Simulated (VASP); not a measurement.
# Ge (Fd-3m) in VASP: a series of runs

The runs below take Ge through elastic constants, with PBEsol.

All numbers are computed with VASP 6.6.1; they aren't measurements. Logs are shortened: lines on timing, memory, paths and dates and some standing lists are left out, and cuts for length are marked.

### Step 1. The cell of the first run

It takes space group Fd-3m (No. 227, cubic). Conventional cell: a = 5.518 Å, b = 5.518 Å, c = 5.518 Å, α = 90.00°, β = 90.00°, γ = 90.00°. Ge (site symmetry -43m) has 4 Ge at 2.39 Å within 3.2 Å.

### Step 2. Elastic constants, PBEsol

The input, INCAR:

```
SYSTEM = Ge
PREC     = Accurate       ! precision mode
ENCUT    = 600            ! plane-wave cutoff, eV
EDIFF    = 1E-8           ! SCF threshold, eV
ISMEAR   = -1             ! smearing method
SIGMA    = 0.05           ! smearing width, eV
LREAL    = .False.        ! projectors in reciprocal space
LASPH    = .True.         ! aspherical terms in the spheres
NELM     = 80             ! most SCF steps
ALGO     = Normal         ! electronic algorithm
ISIF     = 3              ! what is computed and relaxed
LWAVE    = .False.        ! write WAVECAR
LCHARG   = .False.        ! write CHGCAR
GGA      = PS             ! functional
IBRION   = 6              ! ionic algorithm
NFREE    = 2            
POTIM    = 0.015          ! step
NSW      = 1              ! ionic steps
```

The input, KPOINTS:

```
regular mesh
0
Gamma
  14 14 14
  0 0 0
```

The input, POSCAR:

```
Ge
1.0
    0.0000000000      2.7589630163      2.7589630163
    2.7589630163      0.0000000000      2.7589630163
    2.7589630163      2.7589630163      0.0000000000
Ge
2
Direct
    0.5000000000      0.5000000000      0.5000000000
    0.7500000000      0.7500000000      0.7500000000
```

Potentials or basis: VASP PAW PBE potentials, release 64 (Ge_d).

Launch:

```sh
> cat potpaw_PBE.64/Ge_d/POTCAR > POTCAR
> mpirun -np 1 vasp_std > vasp.out
```

OUTCAR:

```text
SYSTEM = Ge
   PREC = Accurate
   ENCUT = 600
   EDIFF = 1E-8
   ISMEAR = -1
   LREAL = .False.
   LASPH = .True.
   NELM = 80
   ISIF = 3
   GGA = PS
   IBRION = 6
   NFREE = 2
   POTIM = 0.015
   NSW = 1

 ion  position               nearest neighbor table
   1  0.500  0.500  0.500-   2 2.39   2 2.39   2 2.39   2 2.39
   2  0.750  0.750  0.750-   1 2.39   1 2.39   1 2.39   1 2.39

  LATTYP: Found a face centered cubic cell.
 ALAT       =     5.5179260326

  Lattice vectors:

 A1 = (   0.0000000000,   2.7589630163,   2.7589630163)
 A2 = (   2.7589630163,   0.0000000000,   2.7589630163)
 A3 = (   2.7589630163,   2.7589630163,   0.0000000000)

Analysis of symmetry for initial positions (statically):
=====================================================================
 Subroutine PRICEL returns:
 Original cell was already a primitive cell.

 Routine SETGRP: Setting up the symmetry group for a
 face centered cubic supercell.

 Subroutine GETGRP returns: Found 48 space group operations
 (whereof 24 operations were pure point group operations)
 out of a pool of 48 trial point group operations.

The static configuration has the point symmetry T_d .
 The point group associated with its full space group is O_h .

Analysis of symmetry for dynamics (positions and initial velocities):
=====================================================================
 Subroutine PRICEL returns:
 Original cell was already a primitive cell.

 Routine SETGRP: Setting up the symmetry group for a
 face centered cubic supercell.

 Subroutine GETGRP returns: Found 48 space group operations
 (whereof 24 operations were pure point group operations)
 out of a pool of 48 trial point group operations.

The dynamic configuration has the point symmetry T_d .
 The point group associated with its full space group is O_h .

 Subroutine INISYM returns: Found 48 space group operations
 (whereof 24 operations are pure point group operations),
 and found     1 'primitive' translations

----------------------------------------------------------------------------------------

                                     Primitive cell

  volume of cell :      42.0018

  direct lattice vectors                    reciprocal lattice vectors
     0.000000000  2.758963016  2.758963016    -0.181227511  0.181227511  0.181227511
     2.758963016  0.000000000  2.758963016     0.181227511 -0.181227511  0.181227511
     2.758963016  2.758963016  0.000000000     0.181227511  0.181227511 -0.181227511

  length of vectors
     3.901762916  3.901762916  3.901762916     0.313895257  0.313895257  0.313895257

  position of ions in fractional coordinates (direct lattice)
     0.500000000  0.500000000  0.500000000
     0.750000000  0.750000000  0.750000000

  ion indices of the primitive-cell ions
   primitive index   ion index
                 1           1
                 2           2

----------------------------------------------------------------------------------------

 KPOINTS: regular mesh

Automatic generation of k-mesh.
 Grid dimensions read from file:
 generate k-points for:   14   14   14

[... 109 lines left out ...]
  free energy    TOTEN  =        -9.80126037 eV

  energy without entropy =       -9.80117149  energy(sigma->0) =       -9.80121593

------------------------ aborting loop because EDIFF is reached ----------------------------------------

  FORCE on cell =-STRESS in cart. coord.  units (eV):
  Direction    XX          YY          ZZ          XY          YZ          ZX
  --------------------------------------------------------------------------------------
  -------------------------------------------------------------------------------------
  Total        1.8117676      1.8117676      1.8117676      0.0000000      0.0000000     -0.0000000
  in kB       69.1107228     69.1107228     69.1107228      0.0000000      0.0000000     -0.0000000
  external PRESSURE =      69.1107228 kB  Pullay stress =       0.0000000 kB
[... 89 lines left out ...]
  FREE ENERGIE OF THE ION-ELECTRON SYSTEM (eV)
  ---------------------------------------------------
  free  energy   TOTEN  =        -9.7696686512 eV

  energy  without entropy=       -9.7695477614  energy(sigma->0) =       -9.76960821

[... ionic steps 4 to 12 ...]

--------------------------------------- Ionic step       13  -------------------------------------------

 number of electron      27.9999994 magnetization

------------------------ aborting loop because EDIFF is reached ----------------------------------------
[... 67 lines left out ...]
--------------------------------------- Ionic step       15  -------------------------------------------

 number of electron      27.9999995 magnetization

 Free energy of the ion-electron system (eV)
  ---------------------------------------------------
  ext. energy  EPLUGINS =         0.00000000
  ---------------------------------------------------
  free energy    TOTEN  =        -9.79977475 eV

  energy without entropy =       -9.79966916  energy(sigma->0) =       -9.79972196

 E-fermi :   5.7877     XC(G=0): -10.4903

 val. band max:        5.6969096860   @ k =   0.0000   0.0000   0.0000
 cond. band min:       5.9651153692   @ k =   0.5000   0.0000   0.0000
 fundamental gap:      0.2682056832
 Fermi energy:         5.7876669770

 k-point     1 :       0.0000    0.0000    0.0000
  band No.  band energies     occupation
      1     -19.2671      2.00000
      2     -19.2631      2.00000
      3     -19.2587      2.00000
      4     -19.2201      2.00000
      5     -19.2200      2.00000
      6     -18.9653      2.00000
[... 481 lines left out ...]
      5     -19.1564      2.00000
      6     -19.0411      2.00000
[... 10 lines left out ...]
     17      10.5711      0.00000
     18      10.6950      0.00000

 [... further k-points ...]

------------------------ aborting loop because EDIFF is reached ----------------------------------------

  FORCE on cell =-STRESS in cart. coord.  units (eV):
  Direction    XX          YY          ZZ          XY          YZ          ZX
  --------------------------------------------------------------------------------------
  -------------------------------------------------------------------------------------
  Total        1.8066206      1.8099135      1.8099135      0.0000000     -0.1734173      0.0000000
  in kB       68.9143897     69.0399976     69.0399976      0.0000000     -6.6150823      0.0000000
  external PRESSURE =      68.9981283 kB  Pullay stress =       0.0000000 kB
[... 17 lines left out ...]
  FREE ENERGIE OF THE ION-ELECTRON SYSTEM (eV)
  ---------------------------------------------------
  free  energy   TOTEN  =        -9.7997747539 eV

  energy  without entropy=       -9.7996691612  energy(sigma->0) =       -9.79972196

 INTERNAL STRAIN TENSORS FROM STRAINED CELLS
 ============================================

 INTERNAL STRAIN TENSOR FOR ION    1 for displacements in x,y,z  (eV/Angst):
          X           Y           Z          XY          YZ          ZX
  --------------------------------------------------------------------------------
  x     0.00000    -0.00000    -0.00000     0.00000    11.55828     0.00000
  y    -0.00000     0.00000    -0.00000     0.00000    -0.00000    11.56154
  z    -0.00000    -0.00000    -0.00000    11.55861     0.00000     0.00000

 INTERNAL STRAIN TENSORS FROM DISPLACED ATOMS
 ============================================

 INTERNAL STRAIN TENSOR FOR ION    1 for displacements in x,y,z  (eV/Angst):
          X           Y           Z          XY          YZ          ZX
  --------------------------------------------------------------------------------
  x     0.00000    -0.00000    -0.00000     0.00000    11.56120     0.00000
  y     0.00000     0.00000     0.00000     0.00000     0.00000    11.56120
  z    -0.00000    -0.00000     0.00000    11.56120     0.00000     0.00000

 INTERNAL STRAIN TENSOR FOR ION    2 for displacements in x,y,z  (eV/Angst):
          X           Y           Z          XY          YZ          ZX
  --------------------------------------------------------------------------------
  x    -0.00000     0.00000     0.00000     0.00000   -11.56120     0.00000
  y    -0.00000    -0.00000    -0.00000     0.00000     0.00000   -11.56120
  z     0.00000     0.00000    -0.00000   -11.56120     0.00000     0.00000

 Eigenvectors and eigenvalues of the dynamical matrix
 ----------------------------------------------------

   1 f  =    9.433965 THz    59.275349 2PiTHz  314.683196 cm-1    39.015726 meV
             X         Y         Z           dx          dy          dz
      2.758963  2.758963  2.758963     0.677609   -0.030691   -0.199760
      4.138445  4.138445  4.138445    -0.677609    0.030691    0.199760
[... 16 lines left out ...]
   5 f  =    0.000000 THz     0.000000 2PiTHz    0.000002 cm-1     0.000000 meV
             X         Y         Z           dx          dy          dz
      2.758963  2.758963  2.758963    -0.657260   -0.223388   -0.134561
      4.138445  4.138445  4.138445    -0.657260   -0.223388   -0.134561

   6 f/i=    0.000000 THz     0.000001 2PiTHz    0.000004 cm-1     0.000001 meV
             X         Y         Z           dx          dy          dz
      2.758963  2.758963  2.758963     0.248630   -0.646856   -0.140570
      4.138445  4.138445  4.138445     0.248630   -0.646856   -0.140570

--------------------------------------------------------------------------------------------------------

 ELASTIC MODULI CONTR FROM IONIC RELAXATION (kBar)
 Direction    XX          YY          ZZ          XY          YZ          ZX
 --------------------------------------------------------------------------------
 XX          -0.0000      0.0000      0.0000      0.0000     -0.0000     -0.0000
 YY           0.0000     -0.0000     -0.0000      0.0000      0.0000     -0.0000
 ZZ           0.0000     -0.0000     -0.0000     -0.0000      0.0000     -0.0000
 XY           0.0000      0.0000     -0.0000   -385.6520      0.0000      0.0000
 YZ          -0.0000      0.0000      0.0000      0.0000   -385.6520      0.0000
 ZX          -0.0000     -0.0000     -0.0000      0.0000      0.0000   -385.6520
 --------------------------------------------------------------------------------

 TOTAL ELASTIC MODULI (kBar)
 Direction    XX          YY          ZZ          XY          YZ          ZX
 --------------------------------------------------------------------------------
 XX        1411.9311    669.0282    669.0282      0.0000     -0.0000     -0.0000
 YY         669.0282   1411.9311    669.0282      0.0000      0.0000     -0.0000
 ZZ         669.0282    669.0282   1411.9311     -0.0000      0.0000     -0.0000
 XY           0.0000      0.0000     -0.0000    674.1283      0.0000      0.0000
 YZ          -0.0000      0.0000      0.0000      0.0000    674.1283     -0.0000
 ZX          -0.0000     -0.0000     -0.0000      0.0000     -0.0000    674.1283
 --------------------------------------------------------------------------------
```

Wall time 1.7 h (1 thread of Oxide Virtual Turin-like, shared host); peak memory 0.92 GiB.

Results:

```yaml
Elastic_constants_C11_C12_C44: 148, 74, 67 GPa
Voigt_bulk_modulus: 99 GPa
Highest_phonon_frequency_at_Γ: 315 cm⁻¹
```

Phonon frequencies in cm⁻¹ (negative: imaginary):
```csv
q point,frequencies
"(0.000, 0.000, 0.000)",0 0 0 315 315 315
```

Elastic tensor in Voigt notation (GPa, in the Cartesian axes of the cell as first typed):
```
148  74  74   0   0   0
 74 148  74   0   0   0
 74  74 148   0   0   0
  0   0   0  67   0   0
  0   0   0   0  67   0
  0   0   0   0   0  67
```

Clamped-ion elastic tensor (GPa):
```
148  74  74   0   0   0
 74 148  74   0   0   0
 74  74 148   0   0   0
  0   0   0 106   0   0
  0   0   0   0 106   0
  0   0   0   0   0 106
```

Pressure term: the cell is under a pressure of 6.9 GPa, the mean of the first three numbers on the first "in kB" line of OUTCAR. With IBRION = 6, VASP's tables follow a convention in which the nine constants of the upper-left block (C11, C12, …, C33) lack the cell's pressure, while stability, moduli and sound speeds follow from the slopes of stress against strain, which include it. So 6.9 GPa was added to those nine, and the others, such as C44, are unchanged. That makes C11 148 GPa in place of 141, and the Voigt bulk modulus 99 GPa in place of 92. The table in the OUTCAR excerpt is as VASP printed it.

Caveat: the cell is under stress, which shifts elastic constants; the PAW data sets were made with another functional, which shifts forces and pressure a little.

### Step 3. Elastic constants, PBEsol

This run uses another cell than the first one, of 21.68 Å³/atom.

The input, INCAR:

```
PREC = Accurate
ENCUT = 600
EDIFF = 1E-8
ISMEAR = -1
SIGMA = 0.05
LREAL = F
LASPH = T
NELM = 80
ALGO = Normal
ISIF = 3
LWAVE = F
LCHARG = T
GGA = PS
NBANDS = 21
IBRION = 6
NFREE = 2
POTIM = 0.015
NSW = 1
```

The input, KPOINTS:

```
regular mesh
0
Gamma
  14 14 14
```

The input, POSCAR:

```
Ge
1.0
    0.0000000000      2.7883673930      2.7883673930
    2.7883673930      0.0000000000      2.7883673930
    2.7883673930      2.7883673930      0.0000000000
Ge
2
Direct
    0.5000000000      0.5000000000      0.5000000000
    0.7500000000      0.7500000000      0.7500000000
```

Potentials or basis: VASP PAW PBE potentials, release 64 (Ge_d).

Launch:

```sh
> cat potpaw_PBE.64/Ge_d/POTCAR > POTCAR
> mpirun -np 1 vasp_std > vasp.out
```

OUTCAR:

```text
PREC = Accurate
   ENCUT = 600
   EDIFF = 1E-8
   ISMEAR = -1
   LREAL = F
   LASPH = T
   NELM = 80
   ISIF = 3
   GGA = PS
   IBRION = 6
   NFREE = 2
   POTIM = 0.015
   NSW = 1

 ion  position               nearest neighbor table
   1  0.500  0.500  0.500-   2 2.41   2 2.41   2 2.41   2 2.41
   2  0.750  0.750  0.750-   1 2.41   1 2.41   1 2.41   1 2.41

  LATTYP: Found a face centered cubic cell.
 ALAT       =     5.5767347860
[... 1024 lines left out ...]
      2.788367  2.788367  2.788367     0.000000   -0.707107    0.000000
      4.182551  4.182551  4.182551     0.000000    0.707107    0.000000
[... 21 lines left out ...]
   6 f  =    0.000000 THz     0.000000 2PiTHz    0.000000 cm-1     0.000000 meV
             X         Y         Z           dx          dy          dz
      2.788367  2.788367  2.788367     0.000000    0.000000    0.707107
      4.182551  4.182551  4.182551     0.000000    0.000000    0.707107

--------------------------------------------------------------------------------------------------------

 ELASTIC MODULI CONTR FROM IONIC RELAXATION (kBar)
 Direction    XX          YY          ZZ          XY          YZ          ZX
 --------------------------------------------------------------------------------
 XX           0.0000      0.0000      0.0000      0.0000      0.0000      0.0000
 YY           0.0000      0.0000      0.0000      0.0000      0.0000      0.0000
 ZZ           0.0000      0.0000      0.0000      0.0000      0.0000      0.0000
 XY           0.0000      0.0000      0.0000   -314.8020      0.0000      0.0000
 YZ           0.0000      0.0000      0.0000      0.0000   -314.8020      0.0000
 ZX           0.0000      0.0000      0.0000      0.0000      0.0000   -314.8020
 --------------------------------------------------------------------------------

 TOTAL ELASTIC MODULI (kBar)
 Direction    XX          YY          ZZ          XY          YZ          ZX
 --------------------------------------------------------------------------------
 XX        1305.5356    571.3422    571.3422      0.0000     -0.0000      0.0000
 YY         571.3422   1305.5356    571.3422      0.0000     -0.0000      0.0000
 ZZ         571.3422    571.3422   1305.5356      0.0000      0.0000      0.0000
 XY           0.0000      0.0000      0.0000    643.6231      0.0000      0.0000
 YZ          -0.0000     -0.0000      0.0000      0.0000    643.6231      0.0000
 ZX           0.0000      0.0000      0.0000      0.0000      0.0000    643.6231
 --------------------------------------------------------------------------------
```

It took 2 h on 1 thread of Oxide Virtual Turin-like, shared host; peak memory 1.1 GiB.

What came out:

* Elastic constants C11, C12, C44: 135, 61, 64 GPa
* Voigt bulk modulus: 86 GPa
* Highest phonon frequency at Γ: 304 cm⁻¹

Phonon frequencies in cm⁻¹ (negative: imaginary):
| q point | frequencies |
| --- | --- |
| (0.000, 0.000, 0.000) | 0 0 0 304 304 304 |

Elastic tensor in Voigt notation (GPa, in the Cartesian axes of the cell as first typed):
```
135  61  61   0   0   0
 61 135  61   0   0   0
 61  61 135   0   0   0
  0   0   0  64   0   0
  0   0   0   0  64   0
  0   0   0   0   0  64
```

Clamped-ion elastic tensor (GPa):
```
135  61  61   0   0   0
 61 135  61   0   0   0
 61  61 135   0   0   0
  0   0   0  96   0   0
  0   0   0   0  96   0
  0   0   0   0   0  96
```

Pressure term: here the cell is under a pressure of 4.0 GPa, so 4.0 GPa was added to the nine constants of the upper-left block (C11, C12, …, C33). That makes C11 135 GPa in place of 131, and the Voigt bulk modulus 86 GPa in place of 82. The table in the OUTCAR excerpt is as VASP printed it.

Caveat: the cell is under stress, which shifts elastic constants; the PAW data sets were made with another functional, which shifts forces and pressure a little.
